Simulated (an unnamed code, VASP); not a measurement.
One calculation of WS, two programs

```xyz
2
Lattice="-2.1565 2.1565 2.4747 2.1565 -2.1565 2.4747 2.1565 2.1565 -2.4747" Properties=species:S:1:pos:R:3 pbc="T T T"
W     0.0000    0.0000    2.4747
S     0.0000    0.0000    0.0000
```

Alike in both runs: task single point; functional r2SCANh; k mesh 5 × 5 × 5; occupations fermi-dirac, width 0.05 eV; no spin polarisation.

|  | VASP | unnamed code |
| --- | --- | --- |
| version | VASP 6.6.1 | unnamed code |
| potentials or method | VASP PAW PBE potentials, release 64 (W_sv, S) | unnamed-code PAW |
| plane-wave cutoff (eV) | 520 | 500 |
| valence electrons in the cell | 20 | 20 |

|  | VASP | unnamed code | unnamed code less VASP |
| --- | --- | --- | --- |
| gap on the k mesh at the Fermi level (eV) | none | none | - |
| pressure (GPa) | -24.4 | -24.3 | +0.06 |
| traceless stress, the component that is largest in VASP (GPa) | -7.87 | -7.83 | +0.037 |

VASP's potentials were made for PBE, not for r2SCANh. A gap of «none» marks a metal or a gap that the smearing closes.

The k mesh is coarse, so the values compare programs but aren't converged. Spin-orbit coupling is off throughout.

How long it took:

|  | VASP | unnamed code |
| --- | --- | --- |
| wall time | not given | 9.2 s |
| run on | 1 core | 2 threads |
| processor | AMD EPYC 9R45 (Zen 5) | AMD EPYC 7R13 (Zen 3) |
| GPUs | none | 1 NVIDIA H100 GPU |
| launch command | `mpirun -np 1 vasp_std > vasp.out` | not recorded |

Each run was timed once on a shared host, so it is rough. A run may also have computed things that aren't shown. The unnamed code was a development build. These times show the scale of the cost.
